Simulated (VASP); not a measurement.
Write the native input for VASP 6.6.1 that does the following.

```yaml
Task: single point
Functional: PBEsol
Potentials_or_basis: VASP PAW PBE potentials, release 64 (Ag, S, La)
Cutoff: 520 eV
k_mesh: 2 × 2 × 2
Occupations: fermi-dirac, width 0.086 eV
Spin: no spin polarisation
Dipole_correction: no
Further_INCAR_settings: LREAL = Auto; ALGO = Normal; EDIFF = 1e-06; NBANDS = 82
```

The structure of LaAgS2 lies in POSCAR:

```
LaAgS2
1.0
    8.2600434278      0.0000000000      0.0000000000
    0.0000000000      8.2600434278      0.0000000000
    0.0000000000      0.0000000000      5.6048983143
Ag S La
4 8 4
Direct
   -0.0077385792     -0.0096728305     -0.0152918028
    0.0181082583      0.4888848388      0.0180128156
    0.4977059789      0.0097162927     -0.0086627798
    0.4928311861      0.5057018206     -0.0146809086
   -0.0168652866     -0.0192323444      0.5073565729
    0.2636333597      0.2156722317      0.0274022813
    0.0180442151      0.5114128076      0.4864289853
    0.2610926951      0.7433666728     -0.0069114546
    0.4920989866     -0.0235320797      0.5387639223
    0.7728645807      0.2388635141     -0.0194981236
    0.4972415746      0.4973084023      0.5035277790
    0.7413077248      0.7671211484      0.0024020061
    0.2405355392      0.2573189861      0.4989334049
    0.2519215569      0.7500073158      0.5082700596
    0.7579076375      0.2488565609      0.4861779549
    0.7421412555      0.7639172911      0.5135229648
```

One way to write it, as run:

INCAR

```
SYSTEM = LaAgS2
PREC = Accurate ; ENCUT = 520
EDIFF = 1E-6 ; ISMEAR = -1
SIGMA = 0.086 ; LREAL = Auto
LASPH = .TRUE. ; NELM = 100
ALGO = Normal ; ISIF = 2
LWAVE = .FALSE. ; LCHARG = .FALSE.
GGA = PS ; NBANDS = 82
```

KPOINTS

```
Automatic mesh
0
G
  2 2 2
  0 0 0
```

Potentials or basis: VASP PAW PBE potentials, release 64 (Ag, S, La).

The run is started by

```console
$ cat potpaw_PBE.64/Ag/POTCAR potpaw_PBE.64/S/POTCAR potpaw_PBE.64/La/POTCAR > POTCAR
$ mpirun -np 1 vasp_std > vasp.out
```

Results of the run:

```yaml
Pressure: -1.9 GPa
Largest_force: 1.830 eV/Å
Band_gap_on_the_k_mesh: zero (filled and empty bands touch)
```

Caveat: the k points lie up to 0.56 Å⁻¹ apart; the atoms stand as in a frame of molecular dynamics; semilocal functionals underestimate gaps, and a narrow one can read as zero; the PAW data sets were made with another functional, which shifts forces and pressure a little; spin-orbit coupling is left out, which moves the levels of the heavy elements.

Wall time 5.5 min on 1 thread of Intel(R) Xeon(R) 6975P-C (Granite Rapids), with other jobs on the host, peak memory 0.5 GiB.
